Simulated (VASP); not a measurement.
YHf7O15 (a cell with a defect): relaxation of the atoms with PBE

The system is YHf7O15 (a cell with a defect).

```
Hf Y O
1.0
     0.00000    5.06970    5.10173
     5.29432    0.00000    5.10173
     5.29432    5.06970    0.00000
Hf Y O
7 1 15
Direct
  0.23686 0.00315 0.02943
  0.26945 0.47057 0.99685
  0.76945 0.97057 0.49685
  0.22057 0.01945 0.51314
  0.72057 0.51945 0.01314
  0.25315 0.48686 0.48055
  0.75315 0.98686 0.98055
  0.73686 0.50315 0.52943
  0.04267 0.34047 0.02495
  0.54267 0.84047 0.52495
  0.40810 0.47505 0.65953
  0.90810 0.97505 0.15953
  0.11169 0.37814 0.35110
  0.61169 0.87814 0.85110
  0.34093 0.64890 0.12186
  0.84093 0.14890 0.62186
  0.12814 0.86169 0.40907
  0.62814 0.36169 0.90907
  0.39890 0.09093 0.13831
  0.89890 0.59093 0.63831
  0.22505 0.15810 0.70733
  0.09047 0.79267 0.84190
  0.59047 0.29267 0.34190
```

```
Program                : VASP 6.6.1
Task                   : relaxation of the atoms
Functional             : PBE
Potentials or basis    : VASP PAW PBE potentials, release 64 (Hf_pv, Y_sv, O)
Cutoff                 : 520 eV
k mesh                 : 1 × 1 × 1, shifted
Occupations            : fermi-dirac, width 0.01 eV
Spin                   : no spin polarisation
Dipole correction      : no
Charge                 : 1
Further INCAR settings : ALGO = Normal; EDIFF = 1e-07; IBRION = 2; EDIFFG = -0.02; NSW = 90; NELECT = 170.0
```

The energy gained by relaxing is 90.6 meV/atom, the ionic steps are 24 and the largest force after relaxing is 0.017 eV/Å.

Forces on the atoms (eV/Å):
```
Hf  -0.003  0.003 -0.006
Hf   0.002  0.005  0.009
Hf  -0.004 -0.001 -0.002
Hf  -0.008  0.000  0.000
Hf   0.005 -0.003 -0.004
Hf  -0.001 -0.008  0.007
Hf   0.001  0.002  0.006
Y    0.011 -0.005  0.011
O    0.001  0.000 -0.009
O   -0.003 -0.003 -0.003
O   -0.011  0.006 -0.001
O   -0.001  0.002 -0.011
O    0.001 -0.004  0.003
O    0.006  0.002  0.002
O   -0.005  0.009  0.005
O   -0.001  0.006 -0.002
O   -0.005  0.008  0.002
O    0.005  0.002  0.007
O    0.003 -0.007  0.004
O    0.003  0.011 -0.003
O    0.007 -0.003 -0.005
O   -0.002 -0.012 -0.002
O    0.001 -0.009 -0.006
```

The path:
```csv
step,energy change (eV),largest force (eV/Å),pressure (GPa)
1,0.0000,4.7327,-4.76
2,-1.2970,3.5374,-2.06
3,-1.5495,1.3581,-3.33
4,-1.8417,0.7211,-3.56
5,-1.8732,0.9805,-3.49
6,-1.9948,0.4793,-3.67
7,-1.9967,0.5669,-3.68
8,-2.0471,0.2747,-3.75
9,-2.0475,0.3401,-3.75
10,-2.0690,0.2163,-3.89
11,-2.0691,0.2356,-3.89
12,-2.0777,0.1162,-4.00
13,-2.0778,0.1311,-4.01
14,-2.0812,0.0649,-4.11
15,-2.0813,0.0691,-4.12
16,-2.0826,0.0514,-4.17
17,-2.0827,0.0535,-4.18
18,-2.0835,0.0397,-4.20
19,-2.0835,0.0497,-4.21
20,-2.0840,0.0385,-4.23
21,-2.0840,0.0350,-4.23
22,-2.0842,0.0242,-4.23
23,-2.0842,0.0240,-4.23
24,-2.0844,0.0168,-4.24
```

Final structure:
```
Hf Y O
1.0
     0.00000    5.06970    5.10173
     5.29432    0.00000    5.10173
     5.29432    5.06970    0.00000
Hf Y O
7 1 15
Direct
  0.23967 0.00021 0.03231
  0.26348 0.47677 0.99104
  0.77650 0.97151 0.49201
  0.22378 0.02159 0.50687
  0.72332 0.51018 0.98974
  0.25158 0.48909 0.47392
  0.75627 0.01930 0.95260
  0.73727 0.50528 0.51402
  0.02003 0.34882 0.05606
  0.53745 0.85287 0.52770
  0.38645 0.46438 0.67486
  0.89900 0.97311 0.16677
  0.12860 0.37089 0.34791
  0.63124 0.85435 0.88899
  0.34634 0.65085 0.10868
  0.84903 0.13722 0.61297
  0.13382 0.85749 0.40472
  0.62915 0.35997 0.89882
  0.40771 0.07976 0.14123
  0.90154 0.59367 0.64090
  0.21239 0.15642 0.71936
  0.07269 0.78994 0.85988
  0.59964 0.31023 0.33931
```

Levels at points of the mesh, in eV from the Fermi level:
```
           k point  band 82  band 83  band 84  band 85  band 86  band 87  band 88  band 89
(0.25, 0.25, 0.25)    -0.82    -0.67    -0.43    -0.36     3.08     4.21     4.49     4.60
```

Wall time 73 min on 1 thread of Oxide Virtual Turin-like Processor, on a shared host, peak memory 0.46 GiB.

Caveat: the cell carries a net charge on a neutralising background, which shifts energy and pressure; the cell is charged against a uniform background, so pressure and absolute levels hang on convention; spin-orbit coupling is left out, which moves the levels of the heavy elements.
